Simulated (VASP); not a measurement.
# BN (a cell with a defect) in VASP: a series of runs, part 2 of 2

VASP 6.6.1. Earlier steps stand in the parts before.

## 3. Single point, PBE, collinear spin

Contents of INCAR:

```
PREC     = Accurate       # precision mode
ENCUT    = 520            # plane-wave cutoff, eV
EDIFF    = 1E-6           # SCF threshold, eV
ISMEAR   = 0              # smearing method
SIGMA    = 0.01           # smearing width, eV
LREAL    = Auto         
LASPH    = True           # aspherical terms in the spheres
NELM     = 150            # most SCF steps
ALGO     = Normal         # electronic algorithm
ISIF     = 2              # what is computed and relaxed
LWAVE    = False          # write WAVECAR
LCHARG   = False          # write CHGCAR
ISPIN    = 2              # spin polarisation
MAGMOM   = 0 0 0 0 0 0.08 0 0 0 0 0 0 0 0 0 0 0 0.01 0 0 0 0.08 0 0 0 0 0 0 0 0 0 0 0 0 0 0 0.01 0 0 0 0 0 0 0 0 0 0 0 0.01 0 0 0 0.01 0 0 0 0 0 0 0 0 0 0 0.02 0 -0.01 0 0.01 0 -0.01 0 0.01 0 -0.01 0 0 0 -0.01 0 0.02 0 -0.01 0 0 -0.01 0 0.15 0 -0.01 0 0.01 0 -0.01 0 0 0 -0.01 0 0.01 0 -0.01 0 0.06 0 -0.01 0 0 0 -0.01 0 0 0 -0.01 0 0 0 -0.01 0 0 0 -0.01 0 0.01 0 -0.01 0 # initial moments
LORBIT   = 11             # projections on sites
NUPDOWN  = 1.0            # fixed moment
GGA      = PE             # functional
NBANDS   = 325            # bands
NELECT   = 503.0        
LUSENCCL = False
```

Contents of KPOINTS:

```
Automatic mesh
0
Gamma
  1 1 1
  0.25 0.25 0.25
```

Contents of POSCAR:

```
BN
1.0
    9.9533750500     -0.0000000029      0.0000000000
   -4.9766875225      8.6198756414      0.0000000000
    0.0000000000      0.0000000000     12.9909657500
B N
63 63
Direct
    0.0824512746      0.1671803700      0.1264182668
    0.1602525113      0.0737823579      0.3747207572
    0.0830434572      0.1683857341      0.6230903328
    0.1684926468      0.0812571922      0.8748308412
    0.0825600586      0.4174796738      0.1263945666
    0.1555461931      0.3211337568      0.3747083578
[... 118 lines left out ...]
    0.8351932705      0.9145713736      0.8748066258
    0.9164139299      0.8351830857      0.6244330460
```

Potentials or basis: VASP PAW PBE potentials, release 64 (B, N).

On the command line:

```console
$ cat potpaw_PBE.64/B/POTCAR potpaw_PBE.64/N/POTCAR > POTCAR
$ mpirun -np 1 vasp_std > vasp.out
```

Run time: 14 min. Hardware: 1 × NVIDIA H100 80GB with 1 thread of AMD EPYC 7R13 (Zen 3), shared host; peak memory 3.8 GiB.

It converged, with:

```yaml
Free_energy: -1099.9439 eV
Largest_force: 0.175 eV/Å
Net_moment: 1.00 μB per cell
Site_moments: B -0.00, +0.01, +0.00, +0.18 (each value once); N +0.02, +0.00, -0.00, +0.01 (each value once) μB
Valence_electrons_inside_the_program's_atomic_spheres: B 2.20, 2.22, 2.02, 2.13, 2.18, 2.01, 2.24, 2.14 (each value once); N 4.05, 4.04, 4.02, 3.99, 3.81, 4.03, 4.07, 4.00 (each value once)
```

Forces on the atoms (eV/Å):
```
B   -0.026  0.017 -0.005
B    0.004 -0.008  0.000
B   -0.020  0.021  0.008
B    0.018 -0.014  0.000
B   -0.016  0.011 -0.005
B    0.059 -0.014  0.000
B   -0.017  0.012  0.008
B    0.016 -0.011  0.000
B   -0.020  0.012 -0.010
B   -0.075 -0.118  0.022
B   -0.028  0.017  0.008
B    0.031 -0.015  0.001
B   -0.027  0.013 -0.008
B   -0.021 -0.013  0.005
B   -0.021  0.016  0.008
B    0.025 -0.010  0.001
B   -0.023  0.009 -0.004
B    0.035 -0.002  0.002
B   -0.025  0.012  0.006
B    0.031 -0.014  0.001
B   -0.036  0.009 -0.006
B    0.005 -0.017 -0.004
B   -0.028  0.013  0.004
B    0.026 -0.011 -0.001
B   -0.029  0.011 -0.012
B   -0.017  0.013  0.010
B    0.016 -0.008  0.001
B   -0.021  0.014 -0.010
B    0.086  0.000  0.021
B   -0.026  0.014  0.008
B    0.021 -0.018  0.001
B   -0.021  0.014 -0.012
B    0.016  0.002  0.001
B   -0.018  0.019  0.006
B    0.018 -0.009  0.000
B   -0.015  0.011 -0.009
B    0.041  0.014  0.003
B   -0.017  0.013  0.010
B    0.024 -0.017 -0.001
B   -0.023  0.013 -0.015
B    0.030 -0.070 -0.028
B   -0.023  0.015  0.012
B    0.026 -0.011  0.000
B   -0.026  0.019 -0.009
B   -0.028  0.038 -0.015
B   -0.025  0.022  0.008
B    0.023 -0.013  0.001
B   -0.022  0.012 -0.005
B    0.015  0.015 -0.002
B   -0.027  0.017  0.010
B    0.024 -0.010  0.001
B   -0.023  0.012 -0.008
B    0.011 -0.005 -0.001
B   -0.022  0.020  0.009
B    0.026 -0.011  0.000
B   -0.019  0.016 -0.009
B    0.000  0.005  0.001
B   -0.013  0.013  0.008
B    0.020 -0.015 -0.001
B   -0.019  0.022 -0.009
B    0.016 -0.019 -0.002
B   -0.022  0.019  0.010
B    0.022 -0.014  0.000
N   -0.011 -0.003 -0.001
N    0.024 -0.014  0.006
N   -0.023  0.013 -0.002
N    0.022 -0.018 -0.007
N   -0.007  0.064  0.004
N    0.024 -0.014  0.005
N   -0.023  0.013  0.000
N    0.021 -0.019 -0.006
N    0.030 -0.009 -0.012
N    0.023 -0.008  0.011
N   -0.026  0.015 -0.002
N    0.024 -0.019 -0.010
N    0.028  0.009  0.001
N    0.025 -0.016  0.006
N   -0.024  0.015  0.000
N    0.025 -0.016 -0.005
N   -0.003  0.031 -0.001
N    0.023 -0.014  0.011
N   -0.025  0.015  0.000
N    0.022 -0.018 -0.010
N    0.025 -0.011  0.008
N   -0.023  0.013  0.002
N    0.023 -0.017 -0.009
N    0.167  0.052  0.003
N    0.023 -0.010  0.011
N   -0.024  0.014 -0.003
N    0.015 -0.012 -0.010
N   -0.007 -0.011 -0.003
N    0.023 -0.013  0.007
N   -0.026  0.014  0.000
N    0.027 -0.020 -0.009
N   -0.026  0.006 -0.003
N    0.025 -0.017  0.007
N   -0.025  0.014  0.000
N    0.028 -0.020 -0.008
N   -0.060 -0.032  0.007
N    0.020 -0.012  0.007
N   -0.026  0.013 -0.001
N    0.020 -0.020 -0.006
N   -0.111  0.123  0.005
N    0.018 -0.014  0.009
N   -0.023  0.014  0.001
N    0.019 -0.015 -0.010
N   -0.045  0.004 -0.007
N    0.020 -0.019  0.013
N   -0.023  0.014 -0.001
N    0.023 -0.019 -0.007
N   -0.028  0.019  0.000
N    0.023 -0.018  0.005
N   -0.024  0.013 -0.001
N    0.022 -0.021 -0.008
N   -0.029  0.003 -0.004
N    0.021 -0.012  0.006
N   -0.025  0.015  0.001
N    0.022 -0.020 -0.011
N   -0.046 -0.018 -0.007
N    0.021 -0.011  0.008
N   -0.026  0.014  0.001
N    0.022 -0.017 -0.004
N   -0.025 -0.036  0.024
N    0.025 -0.015  0.012
N   -0.024  0.013 -0.001
N    0.022 -0.017 -0.014
```

Caveat: the k points lie up to 0.36 Å⁻¹ apart; the cell carries a net charge on a neutralising background, which shifts energy and pressure; the cell is charged against a uniform background, so pressure and absolute levels hang on convention; the total moment is fixed, so each spin has its own Fermi level and the state may be an excited one.

## 4. Single point, PBE, collinear spin

Contents of INCAR:

```
PREC = Accurate
ENCUT = 520
EDIFF = 1E-6
ISMEAR = 0
SIGMA = 0.01
LREAL = Auto
LASPH = True
NELM = 150
ALGO = Normal
ISIF = 2
LWAVE = False
LCHARG = False
ISPIN = 2
MAGMOM = 0 0 0 0 0 0.08 0 0 0 0.01 0 0 0 0 0 0 0 0.01 0 0 0 0.08 0 0 0 0 0 0 0 0 0 0 0 0 0 0 0 0 0 0 0.01 0 0 0 0 0 0 0 0.01 0 0 0 0 0 0 0 0 0 0 0 0 0 0 0.03 0 0 0 0.01 0 0 0 0.02 0 0 0 0 0 0 0 0.02 0 0 0 0 0 0 0.3 0 0 0 0.02 0 0 0 0 0 0 0 0.01 0 0 0 0.3 0 0 0 0.01 0 0 0 0 0 0 0 0 0 0 0 0.02 0 0 0 0.03 0 0 0
LORBIT = 11
NUPDOWN = 2.0
GGA = PE
NBANDS = 325
LUSENCCL = False
```

KPOINTS is that of step 3.

Contents of POSCAR:

```
BN
1.0
    9.9533750500     -0.0000000029      0.0000000000
   -4.9766875225      8.6198756414      0.0000000000
    0.0000000000      0.0000000000     12.9909657500
B N
63 63
Direct
    0.0837715787      0.1670839782      0.1263805344
    0.1635761002      0.0766184270      0.3749882167
    0.0839704228      0.1676926696      0.6236447791
    0.1672298236      0.0843803582      0.8750201973
    0.0839147734      0.4173412882      0.1265205224
    0.1612499794      0.3254655561      0.3749738453
[... 118 lines left out ...]
    0.8339390172      0.9176942919      0.8750249592
    0.9172968787      0.8343864658      0.6245334539
```

Potentials or basis: VASP PAW PBE potentials, release 64 (B, N).

On the command line:

```console
$ cat potpaw_PBE.64/B/POTCAR potpaw_PBE.64/N/POTCAR > POTCAR
$ mpirun -np 1 vasp_std > vasp.out
```

OUTCAR:

```text
PREC = Accurate
   ENCUT = 520
   EDIFF = 1E-6
   ISMEAR = 0
   LREAL = Auto
   LASPH = True
   NELM = 150
   ISIF = 2
   ISPIN = 2
   LORBIT = 11
   NUPDOWN = 2.0
   GGA = PE

 ion  position               nearest neighbor table
   1  0.084  0.167  0.126-  65 1.44 112 1.44  69 1.44
   2  0.164  0.077  0.375-  76 1.41  64 1.44  80 1.44
   3  0.084  0.168  0.624- 114 1.44  67 1.44  71 1.44
   4  0.167  0.084  0.875-  66 1.44  78 1.44  82 1.44
   5  0.084  0.417  0.127-  73 1.43 116 1.44  69 1.44
   6  0.161  0.325  0.375-  64 1.39  68 1.40
   7  0.084  0.418  0.624-  75 1.43 118 1.44  71 1.44
   8  0.167  0.334  0.875-  70 1.44  85 1.44  66 1.44
   9  0.084  0.667  0.126-  73 1.44  77 1.44 120 1.44
  10  0.174  0.584  0.375-  87 1.39  68 1.46  72 1.47
  11  0.084  0.668  0.624-  75 1.44  79 1.44 122 1.44
  12  0.167  0.584  0.875-  74 1.44  89 1.44  70 1.44
  13  0.084  0.917  0.126-  77 1.44 124 1.44  65 1.44
  14  0.167  0.830  0.375-  72 1.43  91 1.44  76 1.44
  15  0.084  0.917  0.624-  79 1.44 126 1.44  67 1.44
[... 3682 lines left out ...]
  external PRESSURE =      79.9642665 kB  Pullay stress =       0.0000000 kB

 VOLUME and BASIS-vectors are now :
 -----------------------------------------------------------------------------
  energy-cutoff  :      520.00
  volume of cell :     1114.58
      direct lattice vectors                 reciprocal lattice vectors
     9.953375050 -0.000000003  0.000000000     0.100468434  0.058005477 -0.000000000
    -4.976687522  8.619875641  0.000000000     0.000000000  0.116010954 -0.000000000
     0.000000000  0.000000000 12.990965750    -0.000000000 -0.000000000  0.076976571

 POSITION                                       TOTAL-FORCE (eV/Angst)
 -----------------------------------------------------------------------------------
      0.00229      1.44024      1.64181        -0.022371      0.010040     -0.000667
      1.24683      0.66044      4.87146         0.012627     -0.030365      0.000278
      0.00124      1.44549      8.10175        -0.021587      0.011385      0.001221
      1.24457      0.72735     11.36736         0.022150     -0.012575     -0.000533
     -1.24174      3.59743      1.64362        -0.023738      0.016748     -0.000187
     -0.01476      2.80547      4.87127        -0.025862     -0.022947      0.001306
[... 118 lines left out ...]
      3.73343      7.91041     11.36742        -0.021582      0.013037      0.000043
      4.97772      7.19231      8.11329         0.023779     -0.012082     -0.002017
 -----------------------------------------------------------------------------------
    total drift:                               -0.008655      0.008250      0.012168

  FREE ENERGIE OF THE ION-ELECTRON SYSTEM (eV)
  ---------------------------------------------------
  free  energy   TOTEN  =     -1097.2446278147 eV

  energy  without entropy=    -1097.2446278147  energy(sigma->0) =    -1097.24462781

 total charge

# of ion       s       p       d       tot
------------------------------------------
    1        0.754   1.452   0.000   2.206
    2        0.762   1.466   0.000   2.227
    3        0.754   1.452   0.000   2.206
    4        0.754   1.451   0.000   2.205
    5        0.754   1.452   0.000   2.206
    6        0.744   1.251   0.000   1.995
[... 118 lines left out ...]
  125        1.229   2.814   0.000   4.044
  126        1.229   2.814   0.000   4.043
--------------------------------------------------
tot        124.959 267.663   0.000 392.622

 magnetization (x)

# of ion       s       p       d       tot
------------------------------------------
    1       -0.000  -0.000   0.000  -0.000
    2        0.005   0.002   0.000   0.007
    3       -0.000  -0.000   0.000  -0.000
    4       -0.000   0.000   0.000   0.000
    5       -0.000   0.000   0.000   0.000
    6        0.031   0.140   0.000   0.171
[... 118 lines left out ...]
  125        0.000   0.000   0.000   0.000
  126       -0.000  -0.000   0.000  -0.000
--------------------------------------------------
tot          0.186   1.201   0.000   1.387
```

OSZICAR:

```text
N       E                     dE             d eps       ncg     rms          rms(c)
DAV:   1     0.266922323062E+04    0.26692E+04   -0.26038E+05  7840   0.146E+03
DAV:   2    -0.952183107329E+03   -0.36214E+04   -0.34524E+04  9684   0.340E+02
DAV:   3    -0.120650690493E+04   -0.25432E+03   -0.25172E+03  8992   0.923E+01
DAV:   4    -0.121186901949E+04   -0.53621E+01   -0.53422E+01  9104   0.141E+01
DAV:   5    -0.121199789144E+04   -0.12887E+00   -0.12873E+00  9072   0.206E+00    0.641E+01
DAV:   6    -0.110908564320E+04    0.10291E+03   -0.29410E+02  8448   0.274E+01    0.292E+01
DAV:   7    -0.109973870006E+04    0.93469E+01   -0.16820E+01  8488   0.724E+00    0.179E+01
DAV:   8    -0.109722911699E+04    0.25096E+01   -0.92576E+00  8544   0.499E+00    0.264E+00
DAV:   9    -0.109723196240E+04   -0.28454E-02   -0.41118E-01  8496   0.128E+00    0.139E+00
DAV:  10    -0.109723175226E+04    0.21014E-03   -0.62943E-02  8744   0.450E-01    0.767E-01
DAV:  11    -0.109724270109E+04   -0.10949E-01   -0.15534E-02  8320   0.252E-01    0.232E-01
DAV:  12    -0.109724378420E+04   -0.10831E-02   -0.18263E-03  8928   0.102E-01    0.128E-01
DAV:  13    -0.109724422938E+04   -0.44517E-03   -0.87464E-04  8744   0.557E-02    0.762E-02
DAV:  14    -0.109724451613E+04   -0.28675E-03   -0.16622E-04  8432   0.298E-02    0.369E-02
DAV:  15    -0.109724461753E+04   -0.10140E-03   -0.11028E-04  8544   0.245E-02    0.160E-02
DAV:  16    -0.109724462599E+04   -0.84574E-05   -0.28153E-05  9192   0.125E-02    0.724E-03
DAV:  17    -0.109724462790E+04   -0.19113E-05   -0.65028E-06  8640   0.590E-03    0.461E-03
DAV:  18    -0.109724462781E+04    0.82939E-07   -0.13277E-06  6400   0.399E-03
   1 F= -.10972446E+04 E0= -.10972446E+04  d E =-.499438E-13  mag=     2.0000
```

stdout:

```text
Offloading initialized ...    1 GPUs detected
 POSCAR found type information on POSCAR B N
 POSCAR found :  2 types and     126 ions
 scaLAPACK will be used selectively (only on CPU)
 LDA part: xc-table for (Slater+PW92), standard interpolation
 POSCAR, INCAR and KPOINTS ok, starting setup
 FFT: planning ... GRIDC
 FFT: planning ... GRID_SOFT
 FFT: planning ... GRID
 WAVECAR not read
 entering main loop
```

Wall time 8.8 min (1 × NVIDIA H100 80GB with 1 thread of AMD EPYC 7R13 (Zen 3), shared host); peak memory 3.7 GiB.

What came out:

```yaml
Free_energy: -1097.2446 eV
Pressure: 8.0 GPa
Largest_force: 0.101 eV/Å
Net_moment: 2.00 μB per cell
Site_moments: B -0.00, +0.01, +0.00, +0.17 (each value once); N +0.03, +0.00, +0.01, +0.02, -0.00, +0.38 (each value once) μB
Valence_electrons_inside_the_program's_atomic_spheres: B 2.21, 2.23, 2.00, 2.20, 2.19, 1.99, 2.22, 2.15, 2.18 (each value once); N 4.04, 4.02, 4.05, 3.87, 4.03, 3.88 (each value once)
```

Forces in eV/Å, atoms in the order of the input:
```
B   -0.022  0.010 -0.001
B    0.013 -0.030  0.000
B   -0.022  0.011  0.001
B    0.022 -0.013 -0.001
B   -0.024  0.017  0.000
B   -0.026 -0.023  0.001
B   -0.024  0.016  0.001
B    0.022 -0.012 -0.001
B   -0.022  0.013  0.001
B    0.014  0.056  0.001
B   -0.021  0.014  0.000
B    0.023 -0.012  0.000
B   -0.022  0.011  0.000
B    0.007 -0.017  0.000
B   -0.021  0.011  0.001
B    0.023 -0.013 -0.001
B   -0.021  0.011  0.000
B    0.029 -0.042 -0.001
B   -0.020  0.013  0.001
B    0.022 -0.013  0.000
B   -0.022  0.016 -0.002
B    0.062 -0.009  0.002
B   -0.021  0.016  0.001
B    0.022 -0.012 -0.001
B   -0.022  0.014  0.005
B   -0.021  0.014 -0.004
B    0.022 -0.012  0.000
B   -0.022  0.010  0.000
B    0.011 -0.051  0.000
B   -0.022  0.011  0.000
B    0.022 -0.013 -0.001
B   -0.023  0.013 -0.001
B   -0.008 -0.016  0.000
B   -0.023  0.014  0.001
B    0.022 -0.013  0.000
B   -0.021  0.013 -0.001
B    0.025  0.004  0.000
B   -0.020  0.013  0.001
B    0.022 -0.012 -0.001
B   -0.024  0.012 -0.001
B    0.052 -0.017  0.001
B   -0.024  0.013  0.001
B    0.022 -0.012  0.000
B   -0.023  0.012  0.001
B    0.025  0.049 -0.001
B   -0.023  0.012 -0.001
B    0.022 -0.013 -0.001
B   -0.025  0.011  0.000
B    0.038 -0.017  0.001
B   -0.025  0.011  0.001
B    0.022 -0.012  0.000
B   -0.022  0.016 -0.001
B    0.005 -0.003  0.000
B   -0.022  0.017  0.001
B    0.022 -0.013 -0.001
B   -0.020  0.012  0.001
B    0.021  0.036 -0.001
B   -0.019  0.012 -0.001
B    0.023 -0.012 -0.001
B   -0.023  0.015  0.000
B   -0.001 -0.014  0.000
B   -0.023  0.015  0.001
B    0.022 -0.013 -0.001
N   -0.014  0.035 -0.001
N    0.019 -0.010  0.000
N   -0.022  0.013  0.000
N    0.019 -0.011  0.000
N    0.038 -0.009  0.000
N    0.023 -0.014  0.003
N   -0.022  0.013  0.000
N    0.023 -0.014 -0.004
N   -0.022 -0.044  0.000
N    0.021 -0.015 -0.004
N   -0.022  0.013  0.000
N    0.021 -0.015  0.003
N    0.021  0.023  0.000
N    0.023 -0.013 -0.003
N   -0.022  0.013  0.000
N    0.024 -0.012  0.002
N   -0.035  0.068  0.001
N    0.021 -0.012  0.001
N   -0.022  0.013  0.000
N    0.022 -0.011 -0.001
N    0.020 -0.012  0.001
N   -0.022  0.013  0.001
N    0.019 -0.013 -0.001
N    0.026  0.010  0.000
N    0.023 -0.014  0.000
N   -0.022  0.013  0.001
N    0.023 -0.015  0.001
N   -0.014  0.049  0.001
N    0.022 -0.014 -0.003
N   -0.022  0.013  0.000
N    0.022 -0.012  0.002
N   -0.005  0.016  0.000
N    0.028 -0.013 -0.001
N   -0.022  0.013  0.000
N    0.028 -0.012  0.001
N   -0.049 -0.001  0.000
N    0.020 -0.015 -0.001
N   -0.022  0.013  0.001
N    0.021 -0.014  0.001
N   -0.082 -0.059 -0.001
N    0.020 -0.011 -0.001
N   -0.022  0.013  0.000
N    0.020 -0.012  0.001
N   -0.026  0.010 -0.001
N    0.022 -0.014  0.001
N   -0.022  0.013  0.000
N    0.022 -0.014 -0.001
N   -0.008  0.030  0.000
N    0.022 -0.013 -0.003
N   -0.022  0.013  0.000
N    0.022 -0.012  0.003
N   -0.026 -0.003  0.000
N    0.021 -0.015  0.002
N   -0.022  0.013  0.000
N    0.022 -0.013 -0.002
N   -0.031 -0.040  0.000
N    0.020 -0.014 -0.003
N   -0.022  0.013  0.001
N    0.021 -0.013  0.002
N   -0.040  0.003  0.000
N    0.023 -0.013  0.002
N   -0.022  0.013  0.000
N    0.024 -0.012 -0.002
```

Caveat: the k points lie up to 0.36 Å⁻¹ apart; the moment is held away from its start; the total moment is fixed, so each spin has its own Fermi level and the state may be an excited one.
